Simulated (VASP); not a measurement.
# Ni (Pm-3m) in VASP: single point with PBE

Aim: the single point of Ni with PBE.

All numbers are computed with VASP 6.6.1; they aren't measurements. Logs are shortened: lines on timing, memory, paths and dates and some standing lists are left out, and cuts for length are marked.

## 1. The cell of the first run

The structure is cubic, space group Pm-3m (No. 221). Conventional cell: a = 2.332 Å, b = 2.332 Å, c = 2.332 Å, α = 90.00°, β = 90.00°, γ = 90.00°. Ni (site symmetry m-3m) has 6 Ni at 2.33 Å within 3.1 Å.

## 2. Single point, PBE

INCAR

```
SYSTEM = Ni
PREC = Accurate ; ENCUT = 520
EDIFF = 1E-6 ; ISMEAR = -1
SIGMA = 0.13605693000000002 ; LREAL = .False.
LASPH = .True. ; NELM = 100
ALGO = Normal ; ISIF = 2
LWAVE = .False. ; LCHARG = .False.
GGA = PE ; NBANDS = 11
```

KPOINTS

```
regular mesh
0
Gamma
  14 14 14
  0 0 0
```

POSCAR

```
Ni
1.0
    2.3317585746      0.0000000000      0.0000000000
    0.0000000000      2.3317585746      0.0000000000
    0.0000000000      0.0000000000      2.3317585746
Ni
1
Direct
    0.0000000000      0.0000000000      0.0000000000
```

Potentials or basis: VASP PAW PBE potentials, release 64 (Ni).

On the command line:

```bash
cat potpaw_PBE.64/Ni/POTCAR > POTCAR
mpirun -np 1 vasp_std > vasp.out
```

OUTCAR:

```text
SYSTEM = Ni
   PREC = Accurate
   ENCUT = 520
   EDIFF = 1E-6
   ISMEAR = -1
   LREAL = .False.
   LASPH = .True.
   NELM = 100
   ISIF = 2
   GGA = PE

 ion  position               nearest neighbor table
   1  0.000  0.000  0.000-

  LATTYP: Found a simple cubic cell.
 ALAT       =     2.3317585746

  Lattice vectors:

 A1 = (   2.3317585746,   0.0000000000,   0.0000000000)
 A2 = (   0.0000000000,   2.3317585746,   0.0000000000)
 A3 = (   0.0000000000,   0.0000000000,   2.3317585746)

Analysis of symmetry for initial positions (statically):
=====================================================================
 Subroutine PRICEL returns:
 Original cell was already a primitive cell.

 Routine SETGRP: Setting up the symmetry group for a
 simple cubic supercell.

 Subroutine GETGRP returns: Found 48 space group operations
 (whereof 48 operations were pure point group operations)
 out of a pool of 48 trial point group operations.

The static configuration has the point symmetry O_h .

Analysis of symmetry for dynamics (positions and initial velocities):
=====================================================================
 Subroutine PRICEL returns:
 Original cell was already a primitive cell.

 Routine SETGRP: Setting up the symmetry group for a
 simple cubic supercell.

 Subroutine GETGRP returns: Found 48 space group operations
 (whereof 48 operations were pure point group operations)
 out of a pool of 48 trial point group operations.

The dynamic configuration has the point symmetry O_h .

 Subroutine INISYM returns: Found 48 space group operations
 (whereof 48 operations are pure point group operations),
 and found     1 'primitive' translations

----------------------------------------------------------------------------------------

                                     Primitive cell

  volume of cell :      12.6780

  direct lattice vectors                    reciprocal lattice vectors
     2.331758575  0.000000000  0.000000000     0.428860865  0.000000000  0.000000000
     0.000000000  2.331758575  0.000000000     0.000000000  0.428860865  0.000000000
     0.000000000  0.000000000  2.331758575     0.000000000  0.000000000  0.428860865

  length of vectors
     2.331758575  2.331758575  2.331758575     0.428860865  0.428860865  0.428860865

  position of ions in fractional coordinates (direct lattice)
     0.000000000  0.000000000  0.000000000

[... 74 lines left out ...]
   NELM   =    100;   NELMIN=  2; NELMDL= -5     # of ELM steps
   EDIFF  = 0.1E-05   stopping-criterion for ELM
   LREAL  =      F    real-space projection
   EDIFFG = 0.1E-04   stopping-criterion for IOM
   NSW    =      0    number of steps for IOM
   IBRION =     -1    ionic relax: 0-MD 1-quasi-New 2-CG
   NFREE  =      0    steps in history (QN), initial steepest desc. (CG)
   ISIF   =      2    stress and relaxation
   ISYM   =      2    0-nonsym 1-usesym 2-fastsym
   POTIM  = 0.5000    time-step for ionic-motion
   TEBEG  =    0.0;   TEEND  =   0.0 temperature during run
   PSTRESS=    0.0 pullay stress
   NELECT =      10.0000    total number of electrons
   NUPDOWN=      -1.0000    fix difference up-down
   EMIN   =  10.00;   EMAX   =-10.00  energy-range for DOS
   EFERMI =   0.00;   METHOD = LEGACY
   ISMEAR =    -1;   SIGMA  =   0.14  broadening in eV -4-tet -1-fermi 0-gaus
   EFERMI_NEDOS =   21; number of points for ismear=-14 and -15
   IALGO  =     38    algorithm
   IMIX   =      4    mixing-type and parameters
     AMIX     =   0.40;   BMIX     =  1.00
     AMIX_MAG =   1.60;   BMIX_MAG =  1.00
  volume/ion in A,a.u.               =      12.68        85.56
  Fermi-wavevector in a.u.,A,eV,Ry     =   1.512602  2.858403 31.129638  2.287964
  Thomas-Fermi vector in A             =   2.622504
   LORBIT       =      0    0 simple, 1 ext, 2 COOP (PROOUT), +10 PAW based schemes
   GGA     = PE    functional components
   LHFCALC =     F    Hartree Fock is set to
   AEXX    =    0.0000 exact exchange contribution
   IVDW    =     0    specifies the selected vdW correction
   LEPSILON=     F    determine dielectric tensor
   LRPA    =     F    only Hartree local field effects (RPA)
 non-spin polarized calculation
  energy-cutoff  :      520.00
  volume of cell :       12.68
 maximum number of plane-waves:       360
 NGX is ok and might be reduce to    18
   NGX =  9   NGY =  9   NGZ =  9

 number of electron      10.0000017 magnetization

 Free energy of the ion-electron system (eV)
  ---------------------------------------------------
  ext. energy  EPLUGINS =         0.00000000
  ---------------------------------------------------
  free energy    TOTEN  =        -4.82886341 eV

  energy without entropy =       -4.69177989  energy(sigma->0) =       -4.76032165

 E-fermi :   7.3360     XC(G=0): -12.2766

 val. band max:        7.3274678100   @ k =   0.3571   0.0714   0.0714
 cond. band min:       7.3374639242   @ k =   0.2143   0.0714   0.0000
 fundamental gap:      0.0099961141
 Fermi energy:         7.3359897435

 k-point     1 :       0.0000    0.0000    0.0000
  band No.  band energies     occupation
      1      -0.5479      2.00000
      2       4.0636      2.00000
      3       4.0636      2.00000
      4       7.3542      0.93315
      5       7.3542      0.93315
      6       7.3542      0.93314
      7      26.7621      0.00000
      8      26.7621      0.00000
      9      26.7621      0.00000
     10      30.5575      0.00000
     11      30.5575      0.00000
[... 309 lines left out ...]
 k-point    24 :       0.3571    0.2143    0.0000
  band No.  band energies     occupation
      1       3.4320      2.00000
      2       4.6725      2.00000
      3       5.4709      2.00000
      4       6.5707      1.99281
      5       7.0487      1.78399
      6       7.1226      1.65519
      7      14.6771      0.00000
      8      22.7114      0.00000
      9      30.0444      0.00000
     10      32.9393      0.00000
     11      33.5009      0.00000

 [... further k-points ...]
[... 5 lines left out ...]
  --------------------------------------------------------------------------------------
  -------------------------------------------------------------------------------------
  Total       -0.0463211     -0.0463211     -0.0463211      0.0000000      0.0000000      0.0000000
  in kB       -5.8538056     -5.8538056     -5.8538056      0.0000000      0.0000000      0.0000000
  external PRESSURE =      -5.8538056 kB  Pullay stress =       0.0000000 kB

 VOLUME and BASIS-vectors are now :
 -----------------------------------------------------------------------------
  energy-cutoff  :      520.00
  volume of cell :       12.68
      direct lattice vectors                 reciprocal lattice vectors
     2.331758575  0.000000000  0.000000000     0.428860865  0.000000000  0.000000000
     0.000000000  2.331758575  0.000000000     0.000000000  0.428860865  0.000000000
     0.000000000  0.000000000  2.331758575     0.000000000  0.000000000  0.428860865

 POSITION                                       TOTAL-FORCE (eV/Angst)
 -----------------------------------------------------------------------------------
      0.00000      0.00000      0.00000         0.000000      0.000000      0.000000
 -----------------------------------------------------------------------------------
    total drift:                               -0.000000      0.000000      0.000000

  FREE ENERGIE OF THE ION-ELECTRON SYSTEM (eV)
  ---------------------------------------------------
  free  energy   TOTEN  =        -4.8288634072 eV

  energy  without entropy=       -4.6917798889  energy(sigma->0) =       -4.76032165
```

stdout:

```text
POSCAR found type information on POSCAR Ni
 POSCAR found :  1 types and       1 ions
 scaLAPACK will be used
 LDA part: xc-table for (Slater+PW92), standard interpolation
 POSCAR, INCAR and KPOINTS ok, starting setup
 FFT: planning ... GRIDC
 FFT: planning ... GRID_SOFT
 FFT: planning ... GRID
 WAVECAR not read
 entering main loop
```

It took 9.8 s on 1 thread of Intel Xeon 6975P-C, shared host; peak memory 0.13 GiB.

What came out:

* Free energy: -4.8289 eV
* Pressure: -0.6 GPa
* Band gap on the k mesh: zero (band 5 reaches 8.11 eV, above the bottom of band 6 at 6.85 eV)

Caveat: the run has no spin polarisation.
